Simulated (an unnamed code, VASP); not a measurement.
**ZrC3 in VASP and in the unnamed code**

```
Zr C
1.0
     0.00000    2.81266    2.81266
     2.81266    0.00000    2.81266
     2.81266    2.81266    0.00000
Zr C
1 3
Direct
  0.00000 0.00000 0.00000
  0.50000 0.50000 0.50000
  0.25000 0.25000 0.25000
  0.75000 0.75000 0.75000
```

Alike in both runs: task relaxation of cell and atoms; functional PBE; k mesh 6 × 6 × 6; occupations gaussian, width 0.1 eV; no spin polarisation.

```csv
,VASP,unnamed code
version,VASP 6.6.1,unnamed code
potentials or method,"VASP PAW PBE potentials, release 64 (Zr_sv, C), cutoff 600 eV","scalar-relativistic, plane waves, PAW"
valence electrons in the cell,24,24
```

|  | VASP | unnamed code | unnamed code less VASP |
| --- | --- | --- | --- |
| gap on the k mesh at the Fermi level, each at its own relaxed structure (eV) | none | none | - |
| relaxed volume (Å³/atom) | 10.22 | 10.22 | +0.006 |
| relaxed cell length with the largest relative difference (Å) | 3.866 | 3.867 | +0.0007 |

A gap of «none» marks a metal or a gap that the smearing closes.

Time and hardware:

- unnamed code: 2.7 s of wall time on 1 thread of an Intel Xeon 6975P-C (Granite Rapids), started by `dft run input.yaml --threads 1 --pin off --max-ram 2560MiB --backend cpu --events-out ev --progress --plain --runs-dir out`.

Each run was timed once on a host shared with other jobs, which can slow it. The unnamed code's time covers its whole relaxation, of 5 steps. The unnamed code was a development build. These times show the scale of the cost.
